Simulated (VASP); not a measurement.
# Co (P-3m1) in VASP: density of states with PBE

Aim: the density of states of Co with PBE.

Program: VASP 6.6.1. These are calculated values, not measurements. Logs are shortened: lines on timing, memory, paths and dates and some standing lists are left out, and cuts for length are marked.

## 1. The cell of the first run

The structure is trigonal, space group P-3m1 (No. 164). Conventional cell: a = 2.487 Å, b = 2.487 Å, c = 4.063 Å, α = 90.00°, β = 90.00°, γ = 120.00°. Co (site symmetry 3m) has 12 Co at 2.42 to 2.55 Å within 3.2 Å.

## 2. Density of states, PBE

Contents of POSCAR:

```
Co
1.0
    2.4873648738      0.0000000000      0.0000000000
   -1.2436824369      2.1541211692      0.0000000000
    0.0000000000      0.0000000000      4.0632895034
Co
2
Direct
    0.6666666667      0.3333333333      0.2598610000
    0.3333333333      0.6666666667      0.7401390000
```

Contents of INCAR.step1:

```
SYSTEM = Co
  PREC = Accurate
  ENCUT = 520
  EDIFF = 1E-6
  ISMEAR = -1
  SIGMA = 0.08
  LREAL = .False.
  LASPH = .True.
  NELM = 100
  ALGO = Normal
  ISIF = 2
  LWAVE = .False.
  LCHARG = .True.
  LMAXMIX = 4
  GGA = PE
  NBANDS = 16
```

Contents of KPOINTS.step1:

```
Automatic mesh
0
Gamma
  15 15 8
  0 0 0
```

Contents of INCAR.step2:

```
SYSTEM = Co
  PREC = Accurate
  ENCUT = 520
  EDIFF = 1E-6
  ISMEAR = -5
  SIGMA = 0.08
  LREAL = .False.
  LASPH = .True.
  NELM = 100
  ALGO = Normal
  ISIF = 2
  LWAVE = .False.
  LCHARG = .False.
  LMAXMIX = 4
  GGA = PE
  LORBIT = 11
  NBANDS = 16
  NEDOS = 2001
  ICHARG = 11
```

Contents of KPOINTS.step2:

```
Automatic mesh
0
Gamma
  23 23 12
  0 0 0
```

Potentials or basis: VASP PAW PBE potentials, release 64 (Co).

Command:

```sh
$ cat potpaw_PBE.64/Co/POTCAR > POTCAR
$ cp INCAR.step1 INCAR
$ cp KPOINTS.step1 KPOINTS
$ mpirun -np 1 vasp_std > vasp.out
$ cp INCAR.step2 INCAR
$ cp KPOINTS.step2 KPOINTS
$ mpirun -np 1 vasp_std > vasp.out
```

OUTCAR:

```text
SYSTEM = Co
   PREC = Accurate
   ENCUT = 520
   EDIFF = 1E-6
   ISMEAR = -5
   LREAL = .False.
   LASPH = .True.
   NELM = 100
   ISIF = 2
   GGA = PE
   LORBIT = 11
   ICHARG = 11

 ion  position               nearest neighbor table
   1  0.667  0.333  0.260-   2 2.42   2 2.42   2 2.42   2 2.55   2 2.55   2 2.55
   2  0.333  0.667  0.740-   1 2.42   1 2.42   1 2.42   1 2.55   1 2.55   1 2.55

  LATTYP: Found a hexagonal cell.
 ALAT       =     2.4873648738
 C/A-ratio  =     1.6335719565

  Lattice vectors:

 A1 = (   2.4873648738,   0.0000000000,   0.0000000000)
 A2 = (  -1.2436824369,   2.1541211692,   0.0000000000)
 A3 = (   0.0000000000,   0.0000000000,   4.0632895034)

Analysis of symmetry for initial positions (statically):
=====================================================================
 Subroutine PRICEL returns:
 Original cell was already a primitive cell.

 Routine SETGRP: Setting up the symmetry group for a
 hexagonal supercell.

 Subroutine GETGRP returns: Found 12 space group operations
 (whereof 12 operations were pure point group operations)
 out of a pool of 24 trial point group operations.

The static configuration has the point symmetry D_3d.

Analysis of symmetry for dynamics (positions and initial velocities):
=====================================================================
 Subroutine PRICEL returns:
 Original cell was already a primitive cell.

 Routine SETGRP: Setting up the symmetry group for a
 hexagonal supercell.

 Subroutine GETGRP returns: Found 12 space group operations
 (whereof 12 operations were pure point group operations)
 out of a pool of 24 trial point group operations.

The dynamic configuration has the point symmetry D_3d.

 Subroutine INISYM returns: Found 12 space group operations
 (whereof 12 operations are pure point group operations),
 and found     1 'primitive' translations

----------------------------------------------------------------------------------------

                                     Primitive cell

  volume of cell :      21.7715

  direct lattice vectors                    reciprocal lattice vectors
     2.487364874  0.000000000  0.000000000     0.402031889  0.232113220  0.000000000
    -1.243682437  2.154121169  0.000000000     0.000000000  0.464226439  0.000000000
     0.000000000  0.000000000  4.063289503     0.000000000  0.000000000  0.246106018

  length of vectors
     2.487364874  2.487364874  4.063289503     0.464226439  0.464226439  0.246106018

  position of ions in fractional coordinates (direct lattice)
     0.666666667  0.333333333  0.259861000
     0.333333333  0.666666667  0.740139000

  ion indices of the primitive-cell ions
   primitive index   ion index
                 1           1
                 2           2

----------------------------------------------------------------------------------------

 KPOINTS: Automatic mesh

Automatic generation of k-mesh.
 Grid dimensions read from file:
 generate k-points for:   23   23   12

 Generating k-lattice:

  Cartesian coordinates                     Fractional coordinates (reciprocal lattice)
     0.017479647  0.010091879  0.000000000     0.043478261  0.000000000  0.000000000
     0.000000000  0.020183758  0.000000000     0.000000000  0.043478261  0.000000000
     0.000000000  0.000000000  0.020508835     0.000000000  0.000000000  0.083333333

  Length of vectors
     0.020183758  0.020183758  0.020508835

  Shift w.r.t. Gamma in fractional coordinates (k-lattice)
     0.000000000  0.000000000  0.000000000

 TETIRR: Found   9426 inequivalent tetrahedra from    38088

 Subroutine IBZKPT returns following result:
 ===========================================

 Found    612 irreducible k-points:

 Following reciprocal coordinates:
            Coordinates               Weight
  0.000000  0.000000  0.000000      1.000000
  0.043478 -0.000000  0.000000      6.000000
  0.086957  0.000000  0.000000      6.000000
  0.130435 -0.000000  0.000000      6.000000
  0.173913 -0.000000  0.000000      6.000000
  0.217391  0.000000  0.000000      6.000000
[... 16 lines left out ...]
  0.478261  0.043478  0.000000      6.000000
  0.086957  0.086957  0.000000      6.000000
 [... further k-points ...]
   k-points           NKPTS =    612   k-points in BZ     NKDIM =    612   number of bands    NBANDS=     16
   number of dos      NEDOS =   2001   number of ions     NIONS =      2
   total plane-waves  NPLWV =   9720
   dimension x,y,z NGX =    18 NGY =   18 NGZ =   30
   dimension x,y,z NGXF=    36 NGYF=   36 NGZF=   60
   ions per type =               2
   NGX,Y,Z   is equivalent  to a cutoff of  12.03, 12.03, 12.27 a.u.
   NGXF,Y,Z  is equivalent  to a cutoff of  24.06, 24.06, 24.55 a.u.
 SYSTEM =  Co
   PREC   = accura    normal or accurate (medium, high low for compatibility)
   ISTART =      0    job   : 0-new  1-cont  2-samecut
   ICHARG =     11    charge: 1-file 2-atom 10-const
   ISPIN  =      1    spin polarized calculation?
   LNONCOLLINEAR =      F non collinear calculations
   LSORBIT =      F    spin-orbit coupling
   LASPH  =      T    aspherical Exc in radial PAW
   ENCUT  =  520.0 eV  38.22 Ry    6.18 a.u.   4.62  4.62  7.56*2*pi/ulx,y,z
   NELM   =    100;   NELMIN=  2; NELMDL=  0     # of ELM steps
   EDIFF  = 0.1E-05   stopping-criterion for ELM
   LREAL  =      F    real-space projection
   EDIFFG = 0.1E-04   stopping-criterion for IOM
   NSW    =      0    number of steps for IOM
   IBRION =     -1    ionic relax: 0-MD 1-quasi-New 2-CG
   NFREE  =      0    steps in history (QN), initial steepest desc. (CG)
   ISIF   =      2    stress and relaxation
   ISYM   =      2    0-nonsym 1-usesym 2-fastsym
   POTIM  = 0.5000    time-step for ionic-motion
   TEBEG  =    0.0;   TEEND  =   0.0 temperature during run
   PSTRESS=    0.0 pullay stress
   NELECT =      18.0000    total number of electrons
   NUPDOWN=      -1.0000    fix difference up-down
   EMIN   =  10.00;   EMAX   =-10.00  energy-range for DOS
   EFERMI =   0.00;   METHOD = LEGACY
   ISMEAR =    -5;   SIGMA  =   0.08  broadening in eV -4-tet -1-fermi 0-gaus
   EFERMI_NEDOS =   21; number of points for ismear=-14 and -15
   IALGO  =     38    algorithm
   IMIX   =      4    mixing-type and parameters
     AMIX     =   0.40;   BMIX     =  1.00
     AMIX_MAG =   1.60;   BMIX_MAG =  1.00
  volume/ion in A,a.u.               =      10.89        73.46
  Fermi-wavevector in a.u.,A,eV,Ry     =   1.536514  2.903591 32.121660  2.360875
  Thomas-Fermi vector in A             =   2.643152
   LORBIT       =     11    0 simple, 1 ext, 2 COOP (PROOUT), +10 PAW based schemes
   GGA     = PE    functional components
   LHFCALC =     F    Hartree Fock is set to
   AEXX    =    0.0000 exact exchange contribution
   IVDW    =     0    specifies the selected vdW correction
   LEPSILON=     F    determine dielectric tensor
   LRPA    =     F    only Hartree local field effects (RPA)
 non-spin polarized calculation
 Fermi weights with tetrahedron method with Bloechl corrections
  energy-cutoff  :      520.00
  volume of cell :       21.77
 maximum number of plane-waves:       602

 number of electron      17.9999996 magnetization

 Free energy of the ion-electron system (eV)
  ---------------------------------------------------
  ext. energy  EPLUGINS =         0.00000000
  ---------------------------------------------------
  free energy    TOTEN  =       -13.56453838 eV

  energy without entropy =      -13.56453838  energy(sigma->0) =      -13.56453838

 E-fermi :  10.1201     XC(G=0): -13.3975

 val. band max:       10.1278546725   @ k =   0.2609   0.0870   0.0000
 cond. band min:      10.0986419928   @ k =  -0.0870   0.2609   0.4167
 fundamental gap:     -0.0292126797
 Fermi energy:        10.1200855533

 k-point     1 :       0.0000    0.0000    0.0000
  band No.  band energies     occupation
      1       1.3074      2.00000
      2       5.4970      2.00000
      3       8.2677      2.00000
      4       8.3470      2.00000
      5       8.3470      2.00000
      6       8.6427      2.00000
[... 8 lines left out ...]
     15      35.0690      0.00000
     16      35.1371      0.00000

 k-point     2 :       0.0435   -0.0000    0.0000
  band No.  band energies     occupation
      1       1.3744      2.00000
      2       5.5409      2.00000
      3       8.1886      2.00000
      4       8.3794      2.00000
      5       8.4147      2.00000
      6       8.6236      2.00000
[... 8 lines left out ...]
     15      33.6604      0.00000
     16      34.1234      0.00000

 k-point     3 :       0.0870    0.0000    0.0000
  band No.  band energies     occupation
      1       1.5737      2.00000
      2       5.6676      2.00000
      3       8.0573      2.00000
      4       8.4751      2.00000
      5       8.5015      2.00000
      6       8.5773      2.00000
[... 8 lines left out ...]
     15      32.7226      0.00000
     16      32.8047      0.00000

 k-point     4 :       0.1304   -0.0000    0.0000
  band No.  band energies     occupation
      1       1.9000      2.00000
      2       5.8606      2.00000
      3       7.8970      2.00000
      4       8.3280      2.00000
      5       8.4803      2.00000
      6       8.6275      2.00000
[... 8 lines left out ...]
     15      31.5200      0.00000
     16      32.2024      0.00000
[... 324 lines left out ...]
 k-point    22 :       0.4348    0.0435    0.0000
  band No.  band energies     occupation
      1       5.8078      2.00000
      2       6.0921      2.00000
      3       6.3434      2.00000
      4       7.9605      2.00000
      5       8.2133      2.00000
      6       8.3622      2.00000
[... 8 lines left out ...]
     15      23.5451      0.00000
     16      24.5192      0.00000

 k-point    23 :       0.4783    0.0435    0.0000
  band No.  band energies     occupation
      1       5.9274      2.00000
      2       6.0205      2.00000
      3       6.3173      2.00000
      4       8.0301      2.00000
      5       8.2048      2.00000
      6       8.3427      2.00000
[... 8 lines left out ...]
     15      22.9845      0.00000
     16      24.2094      0.00000

 k-point    24 :       0.0870    0.0870    0.0000
  band No.  band energies     occupation
      1       2.0927      2.00000
      2       5.9702      2.00000
      3       7.8012      2.00000
      4       8.1510      2.00000
      5       8.4409      2.00000
      6       8.6706      2.00000
[... 8 lines left out ...]
     15      28.9636      0.00000
     16      34.3887      0.00000

 [... further k-points ...]

------------------------ aborting loop because EDIFF is reached ----------------------------------------

  FORCE on cell =-STRESS in cart. coord.  units (eV):
  Direction    XX          YY          ZZ          XY          YZ          ZX
  --------------------------------------------------------------------------------------
  -------------------------------------------------------------------------------------
  Total       -1.7703072     -1.7703072     -2.1342078      0.0000000      0.0000000      0.0000000
  in kB     -130.2782232   -130.2782232   -157.0579363      0.0000000      0.0000000      0.0000000
  external PRESSURE =    -139.2047942 kB  Pullay stress =       0.0000000 kB

 VOLUME and BASIS-vectors are now :
 -----------------------------------------------------------------------------
  energy-cutoff  :      520.00
  volume of cell :       21.77
      direct lattice vectors                 reciprocal lattice vectors
     2.487364874  0.000000000  0.000000000     0.402031889  0.232113220  0.000000000
    -1.243682437  2.154121169  0.000000000     0.000000000  0.464226439  0.000000000
     0.000000000  0.000000000  4.063289503     0.000000000  0.000000000  0.246106018

 POSITION                                       TOTAL-FORCE (eV/Angst)
 -----------------------------------------------------------------------------------
      1.24368      0.71804      1.05589        -0.000000      0.000000     -0.562377
     -0.00000      1.43608      3.00740         0.000000     -0.000000      0.562377
 -----------------------------------------------------------------------------------
    total drift:                                0.000000     -0.000000     -0.000000

  FREE ENERGIE OF THE ION-ELECTRON SYSTEM (eV)
  ---------------------------------------------------
  free  energy   TOTEN  =       -13.5645383826 eV

  energy  without entropy=      -13.5645383826  energy(sigma->0) =      -13.56453838

 total charge

# of ion       s       p       d       tot
------------------------------------------
    1        0.481   0.513   7.278   8.272
    2        0.481   0.513   7.278   8.272
--------------------------------------------------
tot          0.963   1.025  14.557  16.544
```

Run time: 1.7 min. Hardware: 1 thread of Intel Xeon 6975P-C, shared host; peak memory 0.3 GiB.

What came out:

| Property | Result |
| --- | --- |
| Valence electrons inside the program's atomic spheres | Co 8.27 |

Levels at points of the mesh, in eV from the Fermi level:
```csv
k point,band 5,band 6,band 7,band 8,band 9,band 10,band 11,band 12,band 13,band 14
"(0.00, 0.00, 0.00)",-1.77,-1.48,-1.48,-1.00,-1.00,-0.10,0.09,0.09,6.65,22.02
"(0.00, 0.00, 0.50)",-1.84,-1.84,-1.82,-1.82,-0.31,-0.31,-0.15,-0.15,14.38,15.56
```

Caveat: the run has no spin polarisation; tetrahedron occupations give inexact forces and stress in metals. Spin polarisation is off, so any magnetic state and its effect on volume and gap are missing.
